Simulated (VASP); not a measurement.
# MgCd2S3 (P6/mmm) in VASP: a series of runs

MgCd2S3 is run at these levels: PBE; tasks: single point, relaxation of cell and atoms.

Everything below comes from runs of VASP 6.6.1. Logs are shortened: lines on timing, memory, paths and dates and some standing lists are left out, and cuts for length are marked.

### Step 1. The cell of the first run

It takes space group P6/mmm (No. 191, hexagonal). The conventional cell has a = 5.309 Å, b = 5.309 Å, c = 8.950 Å, α = 90.00°, β = 90.00°, γ = 120.00°. Within 3.5 Å of Mg (site symmetry 6/mmm) lie 6 S at 2.65 Å and 2 Cd at 2.95 Å. Within 4.0 Å of Cd (site symmetry 6mm) lie 1 Mg at 2.95 Å and 1 Cd at 3.04 Å and 6 S at 3.97 Å. Within 3.5 Å of S (site symmetry mmm) lie 4 S at 2.65 Å and 2 Mg at 2.65 Å.

The cell was generated, and may not be a known phase.

### Step 2. Single point, PBE

Contents of INCAR:

```
PREC = Accurate
ENCUT = 600
EDIFF = 1E-6
ISMEAR = 0
SIGMA = 0.15
LREAL = False
LASPH = True
NELM = 120
ALGO = Normal
ISIF = 2
LWAVE = False
LCHARG = False
GGA = PE
NBANDS = 31
GGA_COMPAT = False
```

Contents of KPOINTS:

```
Automatic mesh
0
Gamma
  3 3 2
```

Contents of POSCAR:

```
MgCd2S3
1.0
    5.3092812453      0.0000000035      0.0000000000
   -2.6546406257      4.5979724325      0.0000000000
    0.0000000000      0.0000000000      8.9496142912
Mg Cd S
1 2 3
Direct
    0.0000000000      0.0000000000      0.0000000000
    0.0000000000      0.0000000000      0.6699510331
    0.0000000000      0.0000000000      0.3300489669
    0.5000000000      0.0000000000      0.0000000000
    0.0000000000      0.5000000000      0.0000000000
    0.5000000000      0.5000000000      0.0000000000
```

Potentials or basis: VASP PAW PBE potentials, release 64 (Mg, Cd, S).

The run is started by

```sh
$ cat potpaw_PBE.64/Mg/POTCAR potpaw_PBE.64/Cd/POTCAR potpaw_PBE.64/S/POTCAR > POTCAR
$ mpirun -np 1 vasp_std > vasp.out
```

OUTCAR:

```text
PREC = Accurate
   ENCUT = 600
   EDIFF = 1E-6
   ISMEAR = 0
   LREAL = False
   LASPH = True
   NELM = 120
   ISIF = 2
   GGA = PE

 ion  position               nearest neighbor table
   1  0.000  0.000  0.000-   6 2.65   6 2.65   5 2.65   5 2.65   4 2.65   4 2.65   2 2.95   3 2.95

   2  0.000  0.000  0.670-   1 2.95   3 3.04
   3  0.000  0.000  0.330-   1 2.95   2 3.04
   4  0.500  0.000  0.000-   5 2.65   5 2.65   6 2.65   6 2.65   1 2.65   1 2.65
   5  0.000  0.500  0.000-   4 2.65   4 2.65   1 2.65   1 2.65   6 2.65   6 2.65
   6  0.500  0.500  0.000-   1 2.65   1 2.65   4 2.65   4 2.65   5 2.65   5 2.65

  LATTYP: Found a hexagonal cell.
 ALAT       =     5.3092812453
 C/A-ratio  =     1.6856545882

  Lattice vectors:

 A1 = (   5.3092812453,   0.0000000035,   0.0000000000)
 A2 = (  -2.6546406257,   4.5979724325,   0.0000000000)
 A3 = (   0.0000000000,   0.0000000000,   8.9496142912)

Analysis of symmetry for initial positions (statically):
=====================================================================
 Subroutine PRICEL returns:
 Original cell was already a primitive cell.

 Routine SETGRP: Setting up the symmetry group for a
 hexagonal supercell.

 Subroutine GETGRP returns: Found 24 space group operations
 (whereof 24 operations were pure point group operations)
 out of a pool of 24 trial point group operations.

The static configuration has the point symmetry D_6h.

Analysis of symmetry for dynamics (positions and initial velocities):
=====================================================================
 Subroutine PRICEL returns:
 Original cell was already a primitive cell.

 Routine SETGRP: Setting up the symmetry group for a
 hexagonal supercell.

 Subroutine GETGRP returns: Found 24 space group operations
 (whereof 24 operations were pure point group operations)
 out of a pool of 24 trial point group operations.

The dynamic configuration has the point symmetry D_6h.

 Subroutine INISYM returns: Found 24 space group operations
 (whereof 24 operations are pure point group operations),
 and found     1 'primitive' translations

----------------------------------------------------------------------------------------

                                     Primitive cell

  volume of cell :     218.4773

  direct lattice vectors                    reciprocal lattice vectors
     5.309281245  0.000000003  0.000000000     0.188349412  0.108743584  0.000000000
    -2.654640626  4.597972432  0.000000000    -0.000000000  0.217487167  0.000000000
     0.000000000  0.000000000  8.949614291     0.000000000  0.000000000  0.111736659

  length of vectors
     5.309281245  5.309281245  8.949614291     0.217487167  0.217487167  0.111736659

  position of ions in fractional coordinates (direct lattice)
     0.000000000  0.000000000  0.000000000
     0.000000000  0.000000000  0.669951033
     0.000000000  0.000000000  0.330048967
     0.500000000  1.000000000  0.000000000
     0.000000000  0.500000000  0.000000000
     0.500000000  0.500000000  0.000000000

  ion indices of the primitive-cell ions
   primitive index   ion index
                 1           1
                 2           2
                 3           3
                 4           4
                 5           5
                 6           6

----------------------------------------------------------------------------------------

 KPOINTS: Automatic mesh

Automatic generation of k-mesh.
 Grid dimensions read from file:
 generate k-points for:    3    3    2

 Generating k-lattice:

  Cartesian coordinates                     Fractional coordinates (reciprocal lattice)
     0.062783137  0.036247861  0.000000000     0.333333333  0.000000000  0.000000000
    -0.000000000  0.072495722  0.000000000     0.000000000  0.333333333  0.000000000
     0.000000000  0.000000000  0.055868329     0.000000000  0.000000000  0.500000000

  Length of vectors
     0.072495722  0.072495722  0.055868329

  Shift w.r.t. Gamma in fractional coordinates (k-lattice)
     0.000000000  0.000000000  0.000000000

 Subroutine IBZKPT returns following result:
 ===========================================

 Found      6 irreducible k-points:

 Following reciprocal coordinates:
            Coordinates               Weight
  0.000000  0.000000  0.000000      1.000000
  0.333333  0.000000  0.000000      6.000000
  0.333333  0.333333  0.000000      2.000000
  0.000000  0.000000  0.500000      1.000000
  0.333333  0.000000  0.500000      6.000000
  0.333333  0.333333  0.500000      2.000000
   k-points           NKPTS =      6   k-points in BZ     NKDIM =      6   number of bands    NBANDS=     31
   number of dos      NEDOS =    301   number of ions     NIONS =      6
   total plane-waves  NPLWV = 127008
   dimension x,y,z NGX =    42 NGY =   42 NGZ =   72
   dimension x,y,z NGXF=    84 NGYF=   84 NGZF=  144
   ions per type =               1   2   3
   NGX,Y,Z   is equivalent  to a cutoff of  13.15, 13.15, 13.37 a.u.
   NGXF,Y,Z  is equivalent  to a cutoff of  26.30, 26.30, 26.75 a.u.
 SYSTEM =  unknown system
   PREC   = accura    normal or accurate (medium, high low for compatibility)
   ISTART =      0    job   : 0-new  1-cont  2-samecut
   ICHARG =      2    charge: 1-file 2-atom 10-const
   ISPIN  =      1    spin polarized calculation?
   LNONCOLLINEAR =      F non collinear calculations
   LSORBIT =      F    spin-orbit coupling
   LASPH  =      T    aspherical Exc in radial PAW
   ENCUT  =  600.0 eV  44.10 Ry    6.64 a.u.  10.60 10.60 17.87*2*pi/ulx,y,z
   NELM   =    120;   NELMIN=  2; NELMDL= -5     # of ELM steps
   EDIFF  = 0.1E-05   stopping-criterion for ELM
   LREAL  =      F    real-space projection
   EDIFFG = 0.1E-04   stopping-criterion for IOM
   NSW    =      0    number of steps for IOM
   IBRION =     -1    ionic relax: 0-MD 1-quasi-New 2-CG
   NFREE  =      0    steps in history (QN), initial steepest desc. (CG)
   ISIF   =      2    stress and relaxation
   ISYM   =      2    0-nonsym 1-usesym 2-fastsym
   POTIM  = 0.5000    time-step for ionic-motion
   TEBEG  =    0.0;   TEEND  =   0.0 temperature during run
   PSTRESS=    0.0 pullay stress
   NELECT =      44.0000    total number of electrons
   NUPDOWN=      -1.0000    fix difference up-down
   EMIN   =  10.00;   EMAX   =-10.00  energy-range for DOS
   EFERMI =   0.00;   METHOD = LEGACY
   ISMEAR =     0;   SIGMA  =   0.15  broadening in eV -4-tet -1-fermi 0-gaus
   EFERMI_NEDOS =   21; number of points for ismear=-14 and -15
   IALGO  =     38    algorithm
   IMIX   =      4    mixing-type and parameters
     AMIX     =   0.40;   BMIX     =  1.00
     AMIX_MAG =   1.60;   BMIX_MAG =  1.00
  volume/ion in A,a.u.               =      36.41       245.73
  Fermi-wavevector in a.u.,A,eV,Ry     =   0.959600  1.813381 12.528683  0.920832
  Thomas-Fermi vector in A             =   2.088810
   LORBIT       =      0    0 simple, 1 ext, 2 COOP (PROOUT), +10 PAW based schemes
   GGA     = PE    functional components
   LHFCALC =     F    Hartree Fock is set to
   AEXX    =    0.0000 exact exchange contribution
   IVDW    =     0    specifies the selected vdW correction
   LEPSILON=     F    determine dielectric tensor
   LRPA    =     F    only Hartree local field effects (RPA)
 non-spin polarized calculation
 Gauss-broadening in eV      SIGMA  =   0.15
  energy-cutoff  :      600.00
  volume of cell :      218.48
 maximum number of plane-waves:      7332
 NGX is ok and might be reduce to    42
   NGX = 21   NGY = 21   NGZ = 35

 number of electron      43.9999997 magnetization

 Free energy of the ion-electron system (eV)
  ---------------------------------------------------
  ext. energy  EPLUGINS =         0.00000000
  ---------------------------------------------------
  free energy    TOTEN  =       -13.36736306 eV

  energy without entropy =      -13.35528353  energy(sigma->0) =      -13.36132330

 E-fermi :  -0.0169     XC(G=0):  -7.0067

 val. band max:       -0.2319253228   @ k =   0.3333   0.3333   0.5000
 cond. band min:       0.0578348610   @ k =   0.0000   0.0000   0.0000
 fundamental gap:      0.2897601838
 Fermi energy:        -0.0169430704

 k-point     1 :       0.0000    0.0000    0.0000
  band No.  band energies     occupation
      1     -14.3312      2.00000
      2     -10.6492      2.00000
      3     -10.6492      2.00000
      4      -8.2339      2.00000
      5      -7.9854      2.00000
      6      -7.9854      2.00000
[... 23 lines left out ...]
     30       4.6252      0.00000
     31       5.2972      0.00000

 k-point     2 :       0.3333    0.0000    0.0000
  band No.  band energies     occupation
      1     -13.8053      2.00000
      2     -11.9593      2.00000
      3     -10.7930      2.00000
      4      -8.2388      2.00000
      5      -7.9824      2.00000
      6      -7.9797      2.00000
[... 23 lines left out ...]
     30       4.9971      0.00000
     31       5.3725      0.00000

 k-point     3 :       0.3333    0.3333    0.0000
  band No.  band energies     occupation
      1     -12.9766      2.00000
      2     -12.9766      2.00000
      3     -11.0333      2.00000
      4      -8.2340      2.00000
      5      -7.9813      2.00000
      6      -7.9813      2.00000
[... 23 lines left out ...]
     30       5.1600      0.00000
     31       6.6048      0.00000

 k-point     4 :       0.0000    0.0000    0.5000
  band No.  band energies     occupation
      1     -14.3311      2.00000
      2     -10.6491      2.00000
      3     -10.6491      2.00000
      4      -8.2298      2.00000
      5      -7.9798      2.00000
      6      -7.9798      2.00000
[... 23 lines left out ...]
     30       5.7463      0.00000
     31       6.0325      0.00000

 k-point     5 :       0.3333    0.0000    0.5000
  band No.  band energies     occupation
      1     -13.8052      2.00000
      2     -11.9592      2.00000
      3     -10.7929      2.00000
      4      -8.2278      2.00000
      5      -7.9872      2.00000
      6      -7.9816      2.00000
[... 23 lines left out ...]
     30       5.1798      0.00000
     31       6.2427      0.00000

 k-point     6 :       0.3333    0.3333    0.5000
  band No.  band energies     occupation
      1     -12.9766      2.00000
      2     -12.9766      2.00000
      3     -11.0327      2.00000
      4      -8.2268      2.00000
      5      -7.9866      2.00000
      6      -7.9866      2.00000
[... 23 lines left out ...]
     30       5.1247      0.00000
     31       6.9300      0.00000

------------------------ aborting loop because EDIFF is reached ----------------------------------------

  FORCE on cell =-STRESS in cart. coord.  units (eV):
  Direction    XX          YY          ZZ          XY          YZ          ZX
  --------------------------------------------------------------------------------------
  -------------------------------------------------------------------------------------
  Total       -0.1716618     -0.1716618     -0.0532966      0.0000000      0.0000000      0.0000000
  in kB       -1.2588613     -1.2588613     -0.3908440      0.0000000      0.0000000      0.0000000
  external PRESSURE =      -0.9695222 kB  Pullay stress =       0.0000000 kB

 VOLUME and BASIS-vectors are now :
 -----------------------------------------------------------------------------
  energy-cutoff  :      600.00
  volume of cell :      218.48
      direct lattice vectors                 reciprocal lattice vectors
     5.309281245  0.000000003  0.000000000     0.188349412  0.108743584  0.000000000
    -2.654640626  4.597972432  0.000000000    -0.000000000  0.217487167  0.000000000
     0.000000000  0.000000000  8.949614291     0.000000000  0.000000000  0.111736659

 POSITION                                       TOTAL-FORCE (eV/Angst)
 -----------------------------------------------------------------------------------
      0.00000      0.00000      0.00000         0.000000      0.000000     -0.000000
      0.00000      0.00000      5.99580        -0.000000     -0.000000      0.014783
      0.00000      0.00000      2.95381        -0.000000     -0.000000     -0.014783
      2.65464      0.00000      0.00000         0.000000      0.000000     -0.000000
     -1.32732      2.29899      0.00000         0.000000      0.000000     -0.000000
      1.32732      2.29899      0.00000         0.000000      0.000000     -0.000000
 -----------------------------------------------------------------------------------
    total drift:                               -0.000000     -0.000000     -0.000000

  FREE ENERGIE OF THE ION-ELECTRON SYSTEM (eV)
  ---------------------------------------------------
  free  energy   TOTEN  =       -13.3673630600 eV

  energy  without entropy=      -13.3552835342  energy(sigma->0) =      -13.36132330
```

Wall time 80 s (1 thread of Intel Xeon (Emerald Rapids), shared host); peak memory 0.36 GiB.

Results:

```
Free energy            : -13.3674 eV
Pressure               : -0.1 GPa
Largest force          : 0.015 eV/Å
Band gap on the k mesh : zero (bands 22 and 23 overlap by 1.97 eV)
```

Forces in eV/Å, atoms in the order of the input:
```
Mg   0.000  0.000  0.000
Cd   0.000  0.000  0.015
Cd   0.000  0.000 -0.015
S    0.000  0.000  0.000
S    0.000  0.000  0.000
S    0.000  0.000  0.000
```

Stress tensor (GPa, compression positive):
```
-0.13  0.00  0.00
 0.00 -0.13  0.00
 0.00  0.00 -0.04
```

Caveat: the k points lie up to 0.46 Å⁻¹ apart, too coarse for converged energies and pressures of a metal.

### Step 3. Relaxation of cell and atoms, PBE

This run uses another cell than the first one, of 22.22 Å³/atom.

Contents of INCAR:

```
PREC = Accurate ; ENCUT = 600
EDIFF = 1E-7 ; ISMEAR = 0
SIGMA = 0.15 ; LREAL = F
LASPH = T ; NELM = 120
ALGO = Normal ; ISIF = 3
LWAVE = F ; LCHARG = F
GGA = PE ; IBRION = 2
NSW = 36 ; EDIFFG = -0.08
GGA_COMPAT = F ; NELMIN = 4
```

Contents of KPOINTS:

```
regular mesh
0
Gamma
  2 2 3
```

Contents of POSCAR:

```
MgCd2S3
1.0
    6.1423457000      0.0000000000      0.0000000000
   -3.0711728500      5.3194274200      0.0000000000
    0.0000000000      0.0000000000      4.0799567400
Mg Cd S
1 2 3
Direct
    0.0000000000      0.0000000000      0.0000000000
    0.3333333300      0.6666666700      0.0000000000
    0.6666666700      0.3333333300      0.0000000000
    0.0000000000      0.5000000000      0.5000000000
    0.5000000000      0.5000000000      0.5000000000
    0.5000000000      0.0000000000      0.5000000000
```

Potentials or basis: VASP PAW PBE potentials, release 64 (Mg, Cd, S).

The run is started by

```sh
$ cat potpaw_PBE.64/Mg/POTCAR potpaw_PBE.64/Cd/POTCAR potpaw_PBE.64/S/POTCAR > POTCAR
$ mpirun -np 1 vasp_std > vasp.out
```

OUTCAR:

```text
PREC = Accurate
   ENCUT = 600
   EDIFF = 1E-7
   ISMEAR = 0
   LREAL = F
   LASPH = T
   NELM = 120
   ISIF = 3
   GGA = PE
   IBRION = 2
   NSW = 36
   EDIFFG = -0.08
   NELMIN = 4

 ion  position               nearest neighbor table
   1  0.000  0.000  0.000-   2 3.55   3 3.55   3 3.55   2 3.55   3 3.55   2 3.55
   2  0.333  0.667  0.000-   4 2.70   4 2.70   6 2.70   6 2.70   5 2.70   5 2.70   1 3.55   3 3.55
                             3 3.55   1 3.55   1 3.55   3 3.55
   3  0.667  0.333  0.000-   4 2.70   4 2.70   6 2.70   6 2.70   5 2.70   5 2.70   1 3.55   2 3.55
                             2 3.55   1 3.55   1 3.55   2 3.55
   4  0.000  0.500  0.500-   2 2.70   3 2.70   2 2.70   3 2.70
   5  0.500  0.500  0.500-   2 2.70   3 2.70   2 2.70   3 2.70
   6  0.500  0.000  0.500-   2 2.70   3 2.70   2 2.70   3 2.70

  LATTYP: Found a hexagonal cell.
 ALAT       =     6.1423457000
 C/A-ratio  =     0.6642343071

  Lattice vectors:

 A1 = (   6.1423457000,   0.0000000000,   0.0000000000)
 A2 = (  -3.0711728500,   5.3194274200,   0.0000000000)
 A3 = (   0.0000000000,   0.0000000000,   4.0799567400)

Analysis of symmetry for initial positions (statically):
=====================================================================
 Subroutine PRICEL returns:
 Original cell was already a primitive cell.
[... 162 lines left out ...]

  FORCE on cell =-STRESS in cart. coord.  units (eV):
  Direction    XX          YY          ZZ          XY          YZ          ZX
  --------------------------------------------------------------------------------------
  -------------------------------------------------------------------------------------
  Total        2.6969902      2.6969902      1.8382432      0.0000000     -0.0000000      0.0000000
  in kB       32.4141954     32.4141955     22.0932115      0.0000000     -0.0000000      0.0000000
  external PRESSURE =      28.9738675 kB  Pullay stress =       0.0000000 kB
[... 101 lines left out ...]
  FREE ENERGIE OF THE ION-ELECTRON SYSTEM (eV)
  ---------------------------------------------------
  free  energy   TOTEN  =       -13.9306376556 eV

  energy  without entropy=      -13.8101610236  energy(sigma->0) =      -13.87039934

[... ionic steps 4 to 11 ...]

--------------------------------------- Ionic step       12  -------------------------------------------

 number of electron      44.0000030 magnetization

------------------------ aborting loop because EDIFF is reached ----------------------------------------
[... 75 lines left out ...]
--------------------------------------- Ionic step       14  -------------------------------------------

 number of electron      44.0000003 magnetization

 Free energy of the ion-electron system (eV)
  ---------------------------------------------------
  ext. energy  EPLUGINS =         0.00000000
  ---------------------------------------------------
  free energy    TOTEN  =       -15.25527994 eV

  energy without entropy =      -15.18603481  energy(sigma->0) =      -15.22065738

 E-fermi :   2.0378     XC(G=0):  -8.5730

 val. band max:        2.0118682617   @ k =   0.5000   0.0000   0.3333
 cond. band min:       2.0710688051   @ k =   0.5000   0.0000   0.0000
 fundamental gap:      0.0592005434
 Fermi energy:         2.0378369943

 k-point     1 :       0.0000    0.0000    0.0000
  band No.  band energies     occupation
      1     -12.0739      2.00000
      2     -11.6625      2.00000
      3     -11.6625      2.00000
      4      -8.2159      2.00000
      5      -8.1410      2.00000
      6      -7.1967      2.00000
[... 138 lines left out ...]
  FREE ENERGIE OF THE ION-ELECTRON SYSTEM (eV)
  ---------------------------------------------------
  free  energy   TOTEN  =       -15.2552799402 eV

  energy  without entropy=      -15.1860348107  energy(sigma->0) =      -15.22065738

 reached required accuracy - stopping structural energy minimisation
```

Run time: 7 min. Hardware: 1 thread of Intel Xeon 8481C, shared host; peak memory 0.3 GiB.

What came out:

- Free energy: -15.2553 eV
- Relaxed volume: 26.75 Å³/atom
- Relaxed cell: a = 8.160 Å, b = 8.160 Å, c = 2.783 Å, α = 90.00°, β = 90.00°, γ = 120.00°
- Space group after relaxing (to 0.1 Å): P6/mmm (No. 191)
- Pressure after relaxing: 0.2 GPa
- Band gap on the k mesh: zero (bands 22 and 23 overlap by 2.21 eV)

Final structure:
```
CELL_PARAMETERS angstrom
8.15965 0.00000 0.00000
-4.07982 7.06646 0.00000
0.00000 0.00000 2.78309
ATOMIC_POSITIONS crystal
Mg 0.00000 0.00000 0.00000
Cd 0.33333 0.66667 0.00000
Cd 0.66667 0.33333 0.00000
S 0.00000 0.50000 0.50000
S 0.50000 0.50000 0.50000
S 0.50000 0.00000 0.50000
```

Caveat: the k points lie up to 0.75 Å⁻¹ apart in the final cell, too coarse for converged energies and pressures of a metal; the volume moved by over 15 % at a fixed basis, so the end points are rough.

[end of part 1 of 2]

The gap in the log of VASP goes by the Fermi energy; the results here count the filled bands.